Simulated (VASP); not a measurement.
# SnTe (Fmm2) in VASP: single point with LDA

Aim: the single point of SnTe with LDA.

Everything below comes from runs of VASP 6.6.1. Logs are shortened: lines on timing, memory, paths and dates and some standing lists are left out, and cuts for length are marked.

## 1. The cell of the first run

Symmetry: Fmm2, No. 42, orthorhombic system. The conventional cell has a = 5.801 Å, b = 6.455 Å, c = 6.455 Å, α = 90.00°, β = 90.00°, γ = 90.00°. Sn (site symmetry mm2) has 6 Te at 2.90 to 3.34 Å within 3.8 Å. Within 3.8 Å of Te (site symmetry mm2) lie 6 Sn at 2.90 to 3.34 Å.

## 2. Single point, LDA (atoms displaced along a vibrational mode, the cell strained)

INCAR

```
  PREC = Accurate
  ENCUT = 520
  EDIFF = 1E-6
  ISMEAR = 0
  SIGMA = 0.03
  LREAL = F
  LASPH = T
  NELM = 80
  ALGO = Normal
  ISIF = 2
  LWAVE = F
  LCHARG = T
  GGA = CA
  LELF = T
  LVHAR = T
  NBANDS = 17
```

KPOINTS

```
regular mesh
0
Gamma
  10 10 10
```

POSCAR

```
SnTe
1.0
    0.0000000000      3.2277083381      2.9002596661
    3.2277083381      0.0000000000      2.9002596661
    3.2277083381      3.2277083381      0.0000000000
Sn Te
1 1
Direct
    0.0090907377     -0.0090907377     -0.0090907377
    0.4915426217      0.5084573783      0.5084573783
```

Potentials or basis: VASP PAW LDA potentials, release 64 (Sn_d, Te).

Command:

```
cat potpaw_LDA.64/Sn_d/POTCAR potpaw_LDA.64/Te/POTCAR > POTCAR
mpirun -np 1 vasp_std > vasp.out
```

OUTCAR:

```text
PREC = Accurate
   ENCUT = 520
   EDIFF = 1E-6
   ISMEAR = 0
   LREAL = F
   LASPH = T
   NELM = 80
   ISIF = 2
   GGA = CA

 ion  position               nearest neighbor table
   1  0.009  0.991  0.991-   2 2.90   2 2.90   2 3.11   2 3.23   2 3.23   2 3.34
   2  0.492  0.508  0.508-   1 2.90   1 2.90   1 3.11   1 3.23   1 3.23   1 3.34

  LATTYP: Found a body centered tetragonal cell.
 ALAT       =     4.5646689071
 C/A-ratio  =     1.2707426213

  Lattice vectors:

 A1 = (   0.0000000000,  -3.2277083381,  -2.9002596661)
 A2 = (   0.0000000000,   3.2277083381,  -2.9002596661)
 A3 = (   3.2277083381,   0.0000000000,   2.9002596661)

Analysis of symmetry for initial positions (statically):
=====================================================================
 Subroutine PRICEL returns:
 Original cell was already a primitive cell.

 Routine SETGRP: Setting up the symmetry group for a
 body centered tetragonal supercell.

 Subroutine GETGRP returns: Found  4 space group operations
 (whereof  4 operations were pure point group operations)
 out of a pool of 16 trial point group operations.

The static configuration has the point symmetry C_2v.

Analysis of symmetry for dynamics (positions and initial velocities):
=====================================================================
 Subroutine PRICEL returns:
 Original cell was already a primitive cell.

 Routine SETGRP: Setting up the symmetry group for a
 body centered tetragonal supercell.

 Subroutine GETGRP returns: Found  4 space group operations
 (whereof  4 operations were pure point group operations)
 out of a pool of 16 trial point group operations.

The dynamic configuration has the point symmetry C_2v.

 Subroutine INISYM returns: Found  4 space group operations
 (whereof  4 operations are pure point group operations),
 and found     1 'primitive' translations

----------------------------------------------------------------------------------------

                                     Primitive cell

  volume of cell :      60.4304

  direct lattice vectors                    reciprocal lattice vectors
     0.000000000  3.227708338  2.900259666    -0.154908668  0.154908668  0.172398357
     3.227708338  0.000000000  2.900259666     0.154908668 -0.154908668  0.172398357
     3.227708338  3.227708338  0.000000000     0.154908668  0.154908668 -0.172398357

  length of vectors
     4.339309536  4.339309536  4.564668907     0.278773357  0.278773357  0.278773357

  position of ions in fractional coordinates (direct lattice)
     0.009090738  0.990909262  0.990909262
     0.491542622  0.508457378  0.508457378

  ion indices of the primitive-cell ions
   primitive index   ion index
                 1           1
                 2           2

----------------------------------------------------------------------------------------

 KPOINTS: regular mesh

Automatic generation of k-mesh.
 Grid dimensions read from file:
 generate k-points for:   10   10   10

 Generating k-lattice:

  Cartesian coordinates                     Fractional coordinates (reciprocal lattice)
    -0.015490867  0.015490867  0.017239836     0.100000000 -0.000000000  0.000000000
     0.015490867 -0.015490867  0.017239836    -0.000000000  0.100000000  0.000000000
     0.015490867  0.015490867 -0.017239836     0.000000000  0.000000000  0.100000000

  Length of vectors
     0.027877336  0.027877336  0.027877336

  Shift w.r.t. Gamma in fractional coordinates (k-lattice)
     0.000000000  0.000000000  0.000000000

 Subroutine IBZKPT returns following result:
 ===========================================

 Found    171 irreducible k-points:

 Following reciprocal coordinates:
            Coordinates               Weight
  0.000000  0.000000  0.000000      1.000000
  0.100000 -0.000000  0.000000      8.000000
  0.200000 -0.000000  0.000000      8.000000
  0.300000  0.000000  0.000000      8.000000
  0.400000 -0.000000  0.000000      8.000000
  0.500000  0.000000  0.000000      4.000000
[... 16 lines left out ...]
  0.300000  0.300000  0.000000      2.000000
  0.400000  0.300000  0.000000      8.000000
 [... further k-points ...]
   k-points           NKPTS =    171   k-points in BZ     NKDIM =    171   number of bands    NBANDS=     17
   number of dos      NEDOS =    301   number of ions     NIONS =      2
   total plane-waves  NPLWV =  36864
   dimension x,y,z NGX =    32 NGY =   32 NGZ =   36
   dimension x,y,z NGXF=    64 NGYF=   64 NGZF=   72
   ions per type =               1   1
   NGX,Y,Z   is equivalent  to a cutoff of  12.26, 12.26, 13.11 a.u.
   NGXF,Y,Z  is equivalent  to a cutoff of  24.52, 24.52, 26.22 a.u.
 SYSTEM =  unknown system
   PREC   = accura    normal or accurate (medium, high low for compatibility)
   ISTART =      0    job   : 0-new  1-cont  2-samecut
   ICHARG =      2    charge: 1-file 2-atom 10-const
   ISPIN  =      1    spin polarized calculation?
   LNONCOLLINEAR =      F non collinear calculations
   LSORBIT =      F    spin-orbit coupling
   LASPH  =      T    aspherical Exc in radial PAW
   ENCUT  =  520.0 eV  38.22 Ry    6.18 a.u.   8.07  8.07  8.49*2*pi/ulx,y,z
   NELM   =     80;   NELMIN=  2; NELMDL= -5     # of ELM steps
   EDIFF  = 0.1E-05   stopping-criterion for ELM
   LREAL  =      F    real-space projection
   EDIFFG = 0.1E-04   stopping-criterion for IOM
   NSW    =      0    number of steps for IOM
   IBRION =     -1    ionic relax: 0-MD 1-quasi-New 2-CG
   NFREE  =      0    steps in history (QN), initial steepest desc. (CG)
   ISIF   =      2    stress and relaxation
   ISYM   =      2    0-nonsym 1-usesym 2-fastsym
   POTIM  = 0.5000    time-step for ionic-motion
   TEBEG  =    0.0;   TEEND  =   0.0 temperature during run
   PSTRESS=    0.0 pullay stress
   NELECT =      20.0000    total number of electrons
   NUPDOWN=      -1.0000    fix difference up-down
   EMIN   =  10.00;   EMAX   =-10.00  energy-range for DOS
   EFERMI =   0.00;   METHOD = LEGACY
   ISMEAR =     0;   SIGMA  =   0.03  broadening in eV -4-tet -1-fermi 0-gaus
   EFERMI_NEDOS =   21; number of points for ismear=-14 and -15
   IALGO  =     38    algorithm
   IMIX   =      4    mixing-type and parameters
     AMIX     =   0.40;   BMIX     =  1.00
     AMIX_MAG =   1.60;   BMIX_MAG =  1.00
  volume/ion in A,a.u.               =      30.22       203.90
  Fermi-wavevector in a.u.,A,eV,Ry     =   1.132400  2.139925 17.447141  1.282329
  Thomas-Fermi vector in A             =   2.269101
   LORBIT       =      0    0 simple, 1 ext, 2 COOP (PROOUT), +10 PAW based schemes
   GGA     = CA    functional components
   LHFCALC =     F    Hartree Fock is set to
   AEXX    =    0.0000 exact exchange contribution
   IVDW    =     0    specifies the selected vdW correction
   LEPSILON=     F    determine dielectric tensor
   LRPA    =     F    only Hartree local field effects (RPA)
 non-spin polarized calculation
 Gauss-broadening in eV      SIGMA  =   0.03
  energy-cutoff  :      520.00
  volume of cell :       60.43
 maximum number of plane-waves:      1648
   NGX = 17   NGY = 17   NGZ = 17

 number of electron      19.9999999 magnetization

 Free energy of the ion-electron system (eV)
  ---------------------------------------------------
  ext. energy  EPLUGINS =         0.00000000
  ---------------------------------------------------
  free energy    TOTEN  =        -8.60046008 eV

  energy without entropy =       -8.60023517  energy(sigma->0) =       -8.60034762

 E-fermi :   7.2648     XC(G=0):  -9.8755

 val. band max:        7.2538393597   @ k =  -0.2000   0.0000   0.2000
 cond. band min:       7.2694845604   @ k =   0.5000   0.0000   0.0000
 fundamental gap:      0.0156452007
 Fermi energy:         7.2647956506

 k-point     1 :       0.0000    0.0000    0.0000
  band No.  band energies     occupation
      1     -14.6338      2.00000
      2     -14.6275      2.00000
      3     -14.6227      2.00000
      4     -14.6089      2.00000
      5     -14.6086      2.00000
      6      -5.9730      2.00000
[... 9 lines left out ...]
     16      12.7393      0.00000
     17      13.3947      0.00000

 k-point     2 :       0.1000   -0.0000    0.0000
  band No.  band energies     occupation
      1     -14.6339      2.00000
      2     -14.6283      2.00000
      3     -14.6225      2.00000
      4     -14.6083      2.00000
      5     -14.6079      2.00000
      6      -5.8842      2.00000
[... 9 lines left out ...]
     16      12.4693      0.00000
     17      13.9702      0.00000

 k-point     3 :       0.2000   -0.0000    0.0000
  band No.  band energies     occupation
      1     -14.6342      2.00000
      2     -14.6306      2.00000
      3     -14.6221      2.00000
      4     -14.6068      2.00000
      5     -14.6059      2.00000
      6      -5.6265      2.00000
[... 9 lines left out ...]
     16      12.8546      0.00000
     17      15.3189      0.00000

 k-point     4 :       0.3000    0.0000    0.0000
  band No.  band energies     occupation
      1     -14.6351      2.00000
      2     -14.6334      2.00000
      3     -14.6216      2.00000
      4     -14.6049      2.00000
      5     -14.6029      2.00000
      6      -5.2357      2.00000
[... 9 lines left out ...]
     16      13.7639      0.00000
     17      16.9439      0.00000

 k-point     5 :       0.4000   -0.0000    0.0000
  band No.  band energies     occupation
      1     -14.6365      2.00000
      2     -14.6353      2.00000
      3     -14.6212      2.00000
      4     -14.6034      2.00000
      5     -14.6003      2.00000
      6      -4.8131      2.00000
[... 9 lines left out ...]
     16      15.1396      0.00000
     17      16.8326      0.00000

 k-point     6 :       0.5000    0.0000    0.0000
  band No.  band energies     occupation
      1     -14.6373      2.00000
      2     -14.6358      2.00000
      3     -14.6211      2.00000
      4     -14.6027      2.00000
      5     -14.5993      2.00000
      6      -4.6030      2.00000
[... 9 lines left out ...]
     16      16.4763      0.00000
     17      16.4908      0.00000

 k-point     7 :       0.1000    0.1000    0.0000
  band No.  band energies     occupation
      1     -14.6330      2.00000
      2     -14.6293      2.00000
      3     -14.6233      2.00000
      4     -14.6076      2.00000
      5     -14.6073      2.00000
      6      -5.8301      2.00000
[... 9 lines left out ...]
     16      12.4969      0.00000
     17      13.5472      0.00000

 k-point     8 :       0.2000    0.1000    0.0000
  band No.  band energies     occupation
      1     -14.6328      2.00000
      2     -14.6316      2.00000
      3     -14.6236      2.00000
      4     -14.6059      2.00000
      5     -14.6055      2.00000
      6      -5.6046      2.00000
[... 9 lines left out ...]
     16      13.2872      0.00000
     17      14.2936      0.00000
[... 203 lines left out ...]
      1     -14.6436      2.00000
      2     -14.6317      2.00000
      3     -14.6238      2.00000
      4     -14.5996      2.00000
      5     -14.5975      2.00000
      6      -4.3986      2.00000
[... 9 lines left out ...]
     16      16.1786      0.00000
     17      17.7341      0.00000

 k-point    20 :      -0.4000    0.2000    0.0000
  band No.  band energies     occupation
      1     -14.6424      2.00000
      2     -14.6329      2.00000
      3     -14.6221      2.00000
      4     -14.6007      2.00000
      5     -14.5983      2.00000
      6      -4.4598      2.00000
[... 9 lines left out ...]
     16      14.6608      0.00000
     17      18.4488      0.00000

 k-point    21 :      -0.3000    0.2000    0.0000
  band No.  band energies     occupation
      1     -14.6394      2.00000
      2     -14.6338      2.00000
      3     -14.6206      2.00000
      4     -14.6027      2.00000
      5     -14.6006      2.00000
      6      -4.7999      2.00000
[... 9 lines left out ...]
     16      14.5400      0.00000
     17      17.2556      0.00000

 k-point    22 :      -0.2000    0.2000    0.0000
  band No.  band energies     occupation
      1     -14.6362      2.00000
      2     -14.6338      2.00000
      3     -14.6200      2.00000
      4     -14.6050      2.00000
      5     -14.6032      2.00000
      6      -5.1851      2.00000
[... 9 lines left out ...]
     16      15.8140      0.00000
     17      16.2236      0.00000

 k-point    23 :       0.3000    0.3000    0.0000
  band No.  band energies     occupation
      1     -14.6441      2.00000
      2     -14.6280      2.00000
      3     -14.6268      2.00000
      4     -14.5991      2.00000
      5     -14.5989      2.00000
      6      -4.7936      2.00000
[... 9 lines left out ...]
     16      15.0414      0.00000
     17      16.5313      0.00000

 k-point    24 :       0.4000    0.3000    0.0000
  band No.  band energies     occupation
      1     -14.6481      2.00000
      2     -14.6276      2.00000
      3     -14.6271      2.00000
      4     -14.5971      2.00000
      5     -14.5967      2.00000
      6      -4.4457      2.00000
[... 9 lines left out ...]
     16      15.7801      0.00000
     17      17.6410      0.00000

 [... further k-points ...]
[... 5 lines left out ...]
  --------------------------------------------------------------------------------------
  -------------------------------------------------------------------------------------
  Total       -1.4075264     -1.5283780      5.1987398      0.0000000      0.0000000      0.0000000
  in kB      -37.3174259    -40.5215361    137.8330028      0.0000000      0.0000000      0.0000000
  external PRESSURE =      19.9980136 kB  Pullay stress =       0.0000000 kB

 VOLUME and BASIS-vectors are now :
 -----------------------------------------------------------------------------
  energy-cutoff  :      520.00
  volume of cell :       60.43
      direct lattice vectors                 reciprocal lattice vectors
     0.000000000  3.227708338  2.900259666    -0.154908668  0.154908668  0.172398357
     3.227708338  0.000000000  2.900259666     0.154908668 -0.154908668  0.172398357
     3.227708338  3.227708338  0.000000000     0.154908668  0.154908668 -0.172398357

 POSITION                                       TOTAL-FORCE (eV/Angst)
 -----------------------------------------------------------------------------------
      6.39673      3.22771      2.90026        -0.042294      0.000000      0.000000
      3.28230      3.22771      2.90026         0.042294      0.000000      0.000000
 -----------------------------------------------------------------------------------
    total drift:                               -0.000235      0.000027      0.000003

  FREE ENERGIE OF THE ION-ELECTRON SYSTEM (eV)
  ---------------------------------------------------
  free  energy   TOTEN  =        -8.6004600793 eV

  energy  without entropy=       -8.6002351694  energy(sigma->0) =       -8.60034762
```

Run time: 66 s. Hardware: 1 thread of Intel Xeon 6975P-C (Granite Rapids), shared host; peak memory 0.3 GiB.

Results:

```
Free energy            : -8.6005 eV
Pressure               : 2.0 GPa
Largest force          : 0.042 eV/Å
Band gap on the k mesh : 0.02 eV (least direct gap 0.08 eV)
```

Forces on the atoms (eV/Å):
```
Sn  -0.042  0.000  0.000
Te   0.042  0.000  0.000
```

Levels at points of the mesh, in eV from the valence-band top:
```tsv
k point	band 7	band 8	band 9	band 10	band 11	band 12	band 13	band 14
(0.00, 0.00, 0.00)	-4.62	-3.13	-1.92	-1.87	2.38	2.43	4.28	4.46
(0.50, 0.00, 0.00)	-8.72	-2.14	-1.94	-0.39	0.02	0.38	0.85	7.58
(0.50, 0.50, 0.00)	-7.00	-6.06	-4.18	-4.17	1.70	4.75	4.77	7.62
(0.50, 0.00, 0.50)	-6.32	-5.85	-4.51	-3.24	2.07	3.71	5.97	6.79
(0.00, 0.50, 0.50)	-6.56	-5.63	-4.52	-3.23	2.13	3.68	6.01	6.75
```

Caveat: the cell differs from its parent crystal (atoms displaced along a vibrational mode, the cell strained); the stress differs along the axes, from -4 to 14 GPa; semilocal functionals underestimate gaps, and a narrow one can read as zero; spin-orbit coupling is left out, which moves the levels of the heavy elements. A k mesh can miss the band edges.
